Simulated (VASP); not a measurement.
# InP (P1) in VASP: a series of runs

Runs on InP. Level: PBE. Tasks: single point.

Program: VASP 6.6.1. These are calculated values, not measurements. Logs are shortened: lines on timing, memory, paths and dates and some standing lists are left out, and cuts for length are marked.

## Step 1: The cell of the first run

The typed cell holds 2 atoms: a = 4.115 Å, b = 4.115 Å, c = 4.115 Å, α = 60.00°, β = 60.00°, γ = 60.00°.

## Step 2: Single point, PBE

Input file INCAR:

```
SYSTEM = InP
PREC = Accurate ; ENCUT = 500
EDIFF = 1E-6 ; ISMEAR = 0
SIGMA = 0.01 ; LREAL = .FALSE.
LASPH = .TRUE. ; NELM = 120
ALGO = Normal ; ISIF = 2
LWAVE = .FALSE. ; LCHARG = .FALSE.
GGA = PE ; NBANDS = 16
GGA_COMPAT = .FALSE.
```

Input file KPOINTS:

```
Automatic mesh
0
G
  2 2 2
  0 0 0
```

Input file POSCAR:

```
InP
1.0
    0.0000000000      2.9100000000      2.9100000000
    2.9100000000      0.0000000000      2.9100000000
    2.9100000000      2.9100000000      0.0000000000
In P
1 1
Direct
    0.0000000000      0.0000000000      0.0000000000
    0.2737164900      0.2589639000      0.2785308600
```

Potentials or basis: VASP PAW PBE potentials, release 64 (In_d, P).

Command:

```
> cat potpaw_PBE.64/In_d/POTCAR potpaw_PBE.64/P/POTCAR > POTCAR
> mpirun -np 1 vasp_std > vasp.out
```

OUTCAR:

```text
SYSTEM = InP
   PREC = Accurate
   ENCUT = 500
   EDIFF = 1E-6
   ISMEAR = 0
   LREAL = .FALSE.
   LASPH = .TRUE.
   NELM = 120
   ISIF = 2
   GGA = PE

 ion  position               nearest neighbor table
   1  0.000  0.000  0.000-   2 2.43   2 2.45   2 2.50   2 2.73
   2  0.274  0.259  0.279-   1 2.43   1 2.45   1 2.50   1 2.73

  LATTYP: Found a face centered cubic cell.
 ALAT       =     5.8200000000

  Lattice vectors:

 A1 = (   0.0000000000,   2.9100000000,   2.9100000000)
 A2 = (   2.9100000000,   0.0000000000,   2.9100000000)
 A3 = (   2.9100000000,   2.9100000000,   0.0000000000)

Analysis of symmetry for initial positions (statically):
=====================================================================
 Subroutine PRICEL returns:
 Original cell was already a primitive cell.

 Routine SETGRP: Setting up the symmetry group for a
 face centered cubic supercell.

 Subroutine GETGRP returns: Found  1 space group operations
 (whereof  1 operations were pure point group operations)
 out of a pool of 48 trial point group operations.

The static configuration has the point symmetry C_1 .

Analysis of symmetry for dynamics (positions and initial velocities):
=====================================================================
 Subroutine PRICEL returns:
 Original cell was already a primitive cell.

 Routine SETGRP: Setting up the symmetry group for a
 face centered cubic supercell.

 Subroutine GETGRP returns: Found  1 space group operations
 (whereof  1 operations were pure point group operations)
 out of a pool of 48 trial point group operations.

The dynamic configuration has the point symmetry C_1 .

 Subroutine INISYM returns: Found  1 space group operations
 (whereof  1 operations are pure point group operations),
 and found     1 'primitive' translations

----------------------------------------------------------------------------------------

                                     Primitive cell

  volume of cell :      49.2843

  direct lattice vectors                    reciprocal lattice vectors
     0.000000000  2.910000000  2.910000000    -0.171821306  0.171821306  0.171821306
     2.910000000  0.000000000  2.910000000     0.171821306 -0.171821306  0.171821306
     2.910000000  2.910000000  0.000000000     0.171821306  0.171821306 -0.171821306

  length of vectors
     4.115361467  4.115361467  4.115361467     0.297603232  0.297603232  0.297603232

  position of ions in fractional coordinates (direct lattice)
     0.000000000  0.000000000  0.000000000
     0.273716490  0.258963900  0.278530860

  ion indices of the primitive-cell ions
   primitive index   ion index
                 1           1
                 2           2

----------------------------------------------------------------------------------------

 KPOINTS: Automatic mesh

Automatic generation of k-mesh.
 Grid dimensions read from file:
 generate k-points for:    2    2    2

 Generating k-lattice:

  Cartesian coordinates                     Fractional coordinates (reciprocal lattice)
    -0.085910653  0.085910653  0.085910653     0.500000000  0.000000000  0.000000000
     0.085910653 -0.085910653  0.085910653     0.000000000  0.500000000  0.000000000
     0.085910653  0.085910653 -0.085910653     0.000000000  0.000000000  0.500000000

  Length of vectors
     0.148801616  0.148801616  0.148801616

  Shift w.r.t. Gamma in fractional coordinates (k-lattice)
     0.000000000  0.000000000  0.000000000

 Subroutine IBZKPT returns following result:
 ===========================================

 Found      8 irreducible k-points:

 Following reciprocal coordinates:
            Coordinates               Weight
  0.000000  0.000000  0.000000      1.000000
  0.500000  0.000000  0.000000      1.000000
  0.000000  0.500000  0.000000      1.000000
  0.000000  0.000000  0.500000      1.000000
  0.500000  0.500000  0.500000      1.000000
  0.500000  0.500000  0.000000      1.000000
  0.000000  0.500000  0.500000      1.000000
  0.500000  0.000000  0.500000      1.000000
   k-points           NKPTS =      8   k-points in BZ     NKDIM =      8   number of bands    NBANDS=     16
   number of dos      NEDOS =    301   number of ions     NIONS =      2
   total plane-waves  NPLWV =  27000
   dimension x,y,z NGX =    30 NGY =   30 NGZ =   30
   dimension x,y,z NGXF=    60 NGYF=   60 NGZF=   60
   ions per type =               1   1
   NGX,Y,Z   is equivalent  to a cutoff of  12.12, 12.12, 12.12 a.u.
   NGXF,Y,Z  is equivalent  to a cutoff of  24.24, 24.24, 24.24 a.u.
 SYSTEM =  InP
   PREC   = accura    normal or accurate (medium, high low for compatibility)
   ISTART =      0    job   : 0-new  1-cont  2-samecut
   ICHARG =      2    charge: 1-file 2-atom 10-const
   ISPIN  =      1    spin polarized calculation?
   LNONCOLLINEAR =      F non collinear calculations
   LSORBIT =      F    spin-orbit coupling
   LASPH  =      T    aspherical Exc in radial PAW
   ENCUT  =  500.0 eV  36.75 Ry    6.06 a.u.   7.50  7.50  7.50*2*pi/ulx,y,z
   NELM   =    120;   NELMIN=  2; NELMDL= -5     # of ELM steps
   EDIFF  = 0.1E-05   stopping-criterion for ELM
   LREAL  =      F    real-space projection
   EDIFFG = 0.1E-04   stopping-criterion for IOM
   NSW    =      0    number of steps for IOM
   IBRION =     -1    ionic relax: 0-MD 1-quasi-New 2-CG
   NFREE  =      0    steps in history (QN), initial steepest desc. (CG)
   ISIF   =      2    stress and relaxation
   ISYM   =      2    0-nonsym 1-usesym 2-fastsym
   POTIM  = 0.5000    time-step for ionic-motion
   TEBEG  =    0.0;   TEEND  =   0.0 temperature during run
   PSTRESS=    0.0 pullay stress
   NELECT =      18.0000    total number of electrons
   NUPDOWN=      -1.0000    fix difference up-down
   EMIN   =  10.00;   EMAX   =-10.00  energy-range for DOS
   EFERMI =   0.00;   METHOD = LEGACY
   ISMEAR =     0;   SIGMA  =   0.01  broadening in eV -4-tet -1-fermi 0-gaus
   EFERMI_NEDOS =   21; number of points for ismear=-14 and -15
   IALGO  =     38    algorithm
   IMIX   =      4    mixing-type and parameters
     AMIX     =   0.40;   BMIX     =  1.00
     AMIX_MAG =   1.60;   BMIX_MAG =  1.00
  volume/ion in A,a.u.               =      24.64       166.29
  Fermi-wavevector in a.u.,A,eV,Ry     =   1.170207  2.211371 18.631605  1.369384
  Thomas-Fermi vector in A             =   2.306669
   LORBIT       =      0    0 simple, 1 ext, 2 COOP (PROOUT), +10 PAW based schemes
   GGA     = PE    functional components
   LHFCALC =     F    Hartree Fock is set to
   AEXX    =    0.0000 exact exchange contribution
   IVDW    =     0    specifies the selected vdW correction
   LEPSILON=     F    determine dielectric tensor
   LRPA    =     F    only Hartree local field effects (RPA)
 non-spin polarized calculation
 Gauss-broadening in eV      SIGMA  =   0.01
  energy-cutoff  :      500.00
  volume of cell :       49.28
 maximum number of plane-waves:      1243
 NGX is ok and might be reduce to    30
   NGX = 15   NGY = 15   NGZ = 15

 number of electron      18.0000012 magnetization

 Free energy of the ion-electron system (eV)
  ---------------------------------------------------
  ext. energy  EPLUGINS =         0.00000000
  ---------------------------------------------------
  free energy    TOTEN  =        -6.35130315 eV

  energy without entropy =       -6.35130315  energy(sigma->0) =       -6.35130315

 E-fermi :   6.1920     XC(G=0):  -9.2020

 val. band max:        6.1168091159   @ k =   0.0000   0.0000   0.0000
 cond. band min:       6.5411744466   @ k =   0.0000   0.0000   0.0000
 fundamental gap:      0.4243653308
 Fermi energy:         6.1919891890

 k-point     1 :       0.0000    0.0000    0.0000
  band No.  band energies     occupation
      1      -8.9299      2.00000
      2      -8.9201      2.00000
      3      -8.8985      2.00000
      4      -8.7608      2.00000
      5      -8.7586      2.00000
      6      -5.8994      2.00000
      7       5.4844      2.00000
      8       5.6611      2.00000
      9       6.1168      2.00000
     10       6.5412      0.00000
     11       9.5613      0.00000
     12       9.6977      0.00000
     13       9.8432      0.00000
     14      14.2446      0.00000
     15      15.0236      0.00000
     16      15.0446      0.00000

 k-point     2 :       0.5000    0.0000    0.0000
  band No.  band energies     occupation
      1      -9.0235      2.00000
      2      -8.8682      2.00000
      3      -8.8551      2.00000
      4      -8.7465      2.00000
      5      -8.7397      2.00000
      6      -4.0231      2.00000
      7      -0.4707      2.00000
      8       4.3682      2.00000
      9       5.1646      2.00000
     10       7.3183      0.00000
     11       9.8786      0.00000
     12      11.0582      0.00000
     13      12.8738      0.00000
     14      15.1675      0.00000
     15      15.9833      0.00000
     16      16.7191      0.00000

 k-point     3 :       0.0000    0.5000    0.0000
  band No.  band energies     occupation
      1      -9.0202      2.00000
      2      -8.8747      2.00000
      3      -8.8608      2.00000
      4      -8.7474      2.00000
      5      -8.7405      2.00000
      6      -4.0723      2.00000
      7      -0.3152      2.00000
      8       4.3289      2.00000
      9       5.2069      2.00000
     10       7.2308      0.00000
     11       9.7859      0.00000
     12      11.0431      0.00000
     13      12.8277      0.00000
     14      15.2213      0.00000
     15      15.9527      0.00000
     16      16.7365      0.00000

 k-point     4 :       0.0000    0.0000    0.5000
  band No.  band energies     occupation
      1      -9.0258      2.00000
      2      -8.8640      2.00000
      3      -8.8542      2.00000
      4      -8.7461      2.00000
      5      -8.7395      2.00000
      6      -4.0060      2.00000
      7      -0.5209      2.00000
      8       4.3825      2.00000
      9       5.1453      2.00000
     10       7.3486      0.00000
     11       9.9199      0.00000
     12      11.0530      0.00000
     13      12.8893      0.00000
     14      15.1522      0.00000
     15      15.9922      0.00000
     16      16.7101      0.00000

 k-point     5 :       0.5000    0.5000    0.5000
  band No.  band energies     occupation
      1      -9.0261      2.00000
      2      -8.8882      2.00000
      3      -8.8759      2.00000
      4      -8.7477      2.00000
      5      -8.7464      2.00000
      6      -4.2820      2.00000
      7       0.3936      2.00000
      8       4.6395      2.00000
      9       4.8381      2.00000
     10       6.8357      0.00000
     11      10.0037      0.00000
     12      10.2749      0.00000
     13      12.6361      0.00000
     14      15.4905      0.00000
     15      16.2535      0.00000
     16      16.3817      0.00000

 k-point     6 :       0.5000    0.5000    0.0000
  band No.  band energies     occupation
      1      -9.0793      2.00000
      2      -8.8147      2.00000
      3      -8.8026      2.00000
      4      -8.7980      2.00000
      5      -8.7225      2.00000
      6      -3.3948      2.00000
      7      -0.2976      2.00000
      8       3.2127      2.00000
      9       3.4923      2.00000
     10       7.2142      0.00000
     11       7.8837      0.00000
     12      15.1222      0.00000
     13      15.3677      0.00000
     14      15.4425      0.00000
     15      16.5625      0.00000
     16      17.5211      0.00000

 k-point     7 :       0.0000    0.5000    0.5000
  band No.  band energies     occupation
      1      -9.0813      2.00000
      2      -8.8145      2.00000
      3      -8.8053      2.00000
      4      -8.7951      2.00000
      5      -8.7223      2.00000
      6      -3.3959      2.00000
      7      -0.2855      2.00000
      8       3.2027      2.00000
      9       3.4915      2.00000
     10       7.2000      0.00000
     11       7.9038      0.00000
     12      15.1238      0.00000
     13      15.3351      0.00000
     14      15.4701      0.00000
     15      16.5550      0.00000
     16      17.5038      0.00000

 k-point     8 :       0.5000    0.0000    0.5000
  band No.  band energies     occupation
      1      -9.0886      2.00000
      2      -8.8147      2.00000
      3      -8.8144      2.00000
      4      -8.7848      2.00000
      5      -8.7213      2.00000
      6      -3.3997      2.00000
      7      -0.2374      2.00000
      8       3.1569      2.00000
      9       3.4940      2.00000
     10       7.1492      0.00000
     11       7.9785      0.00000
     12      15.1305      0.00000
     13      15.2473      0.00000
     14      15.5388      0.00000
     15      16.5249      0.00000
     16      17.4551      0.00000

------------------------ aborting loop because EDIFF is reached ----------------------------------------

  FORCE on cell =-STRESS in cart. coord.  units (eV):
  Direction    XX          YY          ZZ          XY          YZ          ZX
  --------------------------------------------------------------------------------------
  -------------------------------------------------------------------------------------
  Total        3.1663070      3.0148853      3.2069593     -0.4433150     -0.6353284     -1.1459147
  in kB      102.9330034     98.0104556    104.2545630    -14.4116625    -20.6537947    -37.2523711
  external PRESSURE =     101.7326740 kB  Pullay stress =       0.0000000 kB

 VOLUME and BASIS-vectors are now :
 -----------------------------------------------------------------------------
  energy-cutoff  :      500.00
  volume of cell :       49.28
      direct lattice vectors                 reciprocal lattice vectors
     0.000000000  2.910000000  2.910000000    -0.171821306  0.171821306  0.171821306
     2.910000000  0.000000000  2.910000000     0.171821306 -0.171821306  0.171821306
     2.910000000  2.910000000  0.000000000     0.171821306  0.171821306 -0.171821306

 POSITION                                       TOTAL-FORCE (eV/Angst)
 -----------------------------------------------------------------------------------
      0.00000      0.00000      0.00000         0.595685      1.090194      0.400475
      1.56411      1.60704      1.55010        -0.595685     -1.090194     -0.400475
 -----------------------------------------------------------------------------------
    total drift:                                0.000113      0.000165      0.000164

  FREE ENERGIE OF THE ION-ELECTRON SYSTEM (eV)
  ---------------------------------------------------
  free  energy   TOTEN  =        -6.3513031540 eV

  energy  without entropy=       -6.3513031540  energy(sigma->0) =       -6.35130315
```

Wall time 7.4 s (1 thread of Intel Xeon Platinum 8488C (Sapphire Rapids), shared host); peak memory 0.16 GiB.

What came out:

```yaml
Free_energy: -6.3513 eV
Pressure: 10.2 GPa
Largest_force: 1.305 eV/Å
Band_gap_on_the_k_mesh: 0.42 eV, direct
```

Forces on the atoms (eV/Å):
```
In   0.596  1.090  0.400
P   -0.596 -1.090 -0.400
```

Caveat: the k points lie up to 0.93 Å⁻¹ apart; spin-orbit coupling is left out, which moves the levels of the heavy elements; forces of over 1 eV/Å act on the atoms, so gaps and moduli don't describe the material at rest. A k mesh can miss the band edges.

## Step 3: Single point, PBE

This run uses another cell than the first one, of 23.16 Å³/atom, 0.940 times its volume.

INCAR is that of step 2.

Input file KPOINTS:

```
Automatic mesh
0
Gamma
  1 1 1
  0.5 0.5 0.5
```

Input file POSCAR:

```
InP
1.0
    0.0000000000      2.8505955800      2.8505955800
    2.8505955800      0.0000000000      2.8505955800
    2.8505955800      2.8505955800      0.0000000000
In P
1 1
Direct
    0.0000000000      0.0000000000      0.0000000000
    0.2737164900      0.2589639000      0.2785308600
```

Potentials or basis: VASP PAW PBE potentials, release 64 (In_d, P).

Command:

```
> cat potpaw_PBE.64/In_d/POTCAR potpaw_PBE.64/P/POTCAR > POTCAR
> mpirun -np 1 vasp_std > vasp.out
```

Wall time 7.7 s (1 thread of AMD EPYC 7R13, shared host); peak memory 0.13 GiB.

Results (log left out):

```yaml
Free_energy: -6.0348 eV
Pressure: 16.4 GPa
Largest_force: 1.811 eV/Å
Band_gap_on_the_k_mesh: 1.89 eV, indirect (least direct gap 2.24 eV)
```

Forces in eV/Å, atoms in the order of the input:
```
In   0.854  1.474  0.614
P   -0.854 -1.474 -0.614
```

Stress tensor (GPa, compression positive):
```
16.62 -3.11 -6.24
-3.11 15.86 -3.95
-6.24 -3.95 16.82
```

Levels at points of the mesh, in eV from the valence-band top:
```
           k point  band 5  band 6  band 7  band 8  band 9  band 10  band 11  band 12  band 13  band 14
(0.50, 0.50, 0.50)  -14.00   -9.65   -5.10   -0.57   -0.37     1.89     4.87     5.14     7.50    10.72
(0.50, 0.00, 0.00)  -14.00   -9.39   -5.95   -0.87   -0.05     2.32     4.75     5.92     7.72    10.31
(0.00, 0.00, 0.50)  -14.00   -9.38   -6.00   -0.86   -0.07     2.35     4.79     5.92     7.73    10.29
(0.00, 0.50, 0.00)  -14.00   -9.44   -5.80   -0.91    0.00     2.24     4.66     5.91     7.67    10.38
```

Caveat: the k points lie up to 1.91 Å⁻¹ apart; spin-orbit coupling is left out, which moves the levels of the heavy elements; forces of over 1 eV/Å act on the atoms, so gaps and moduli don't describe the material at rest.

## Step 4: Single point, PBE

Input file INCAR:

```
PREC = Accurate
ENCUT = 500
EDIFF = 1E-6
ISMEAR = 0
SIGMA = 0.01
LREAL = F
LASPH = T
NELM = 120
ALGO = Normal
ISIF = 2
LWAVE = F
LCHARG = F
GGA = PE
NBANDS = 16
GGA_COMPAT = F
```

Input file KPOINTS:

```
regular mesh
0
Gamma
  2 2 2
```

Input file POSCAR:

```
InP
1.0
    0.0000000000      2.9100000000      2.9100000000
    2.9100000000      0.0000000000      2.9100000000
    2.9100000000      2.9100000000      0.0000000000
In P
1 1
Direct
    0.0000000000      0.0000000000      0.0000000000
    0.2737164900      0.2589639000      0.2785308600
```

Command:

```
> cat potpaw_PBE.64/In_d/POTCAR potpaw_PBE.64/P/POTCAR > POTCAR
> mpirun -np 1 vasp_std > vasp.out
```

Run time: 14 s. Hardware: 1 thread of AMD EPYC 7R13, shared host; peak memory 0.13 GiB.

Results (log left out):

| Quantity | Value |
| --- | --- |
| Free energy | -6.3513 eV |
| Pressure | 10.2 GPa |
| Largest force | 1.305 eV/Å |
| Band gap on the k mesh | 0.42 eV, direct |

Forces on the atoms (eV/Å):
```
In   0.596  1.090  0.400
P   -0.596 -1.090 -0.400
```

Stress tensor (GPa, compression positive):
```
10.29 -1.44 -3.73
-1.44  9.80 -2.07
-3.73 -2.07 10.43
```

Levels at points of the mesh, in eV from the valence-band top:
```tsv
k point	band 7	band 8	band 9	band 10	band 11	band 12
(0.00, 0.00, 0.00)	-0.63	-0.46	0.00	0.42	3.44	3.58
(0.50, 0.00, 0.00)	-6.59	-1.75	-0.95	1.20	3.76	4.94
(0.00, 0.50, 0.00)	-6.43	-1.79	-0.91	1.11	3.67	4.93
(0.00, 0.00, 0.50)	-6.64	-1.73	-0.97	1.23	3.80	4.94
(0.50, 0.50, 0.50)	-5.72	-1.48	-1.28	0.72	3.89	4.16
(0.50, 0.50, 0.00)	-6.41	-2.90	-2.62	1.10	1.77	9.01
(0.00, 0.50, 0.50)	-6.40	-2.91	-2.63	1.08	1.79	9.01
(0.50, 0.00, 0.50)	-6.35	-2.96	-2.62	1.03	1.86	9.01
```

Caveat: the k points lie up to 0.93 Å⁻¹ apart; spin-orbit coupling is left out, which moves the levels of the heavy elements; forces of over 1 eV/Å act on the atoms, so gaps and moduli don't describe the material at rest. A k mesh can miss the band edges.
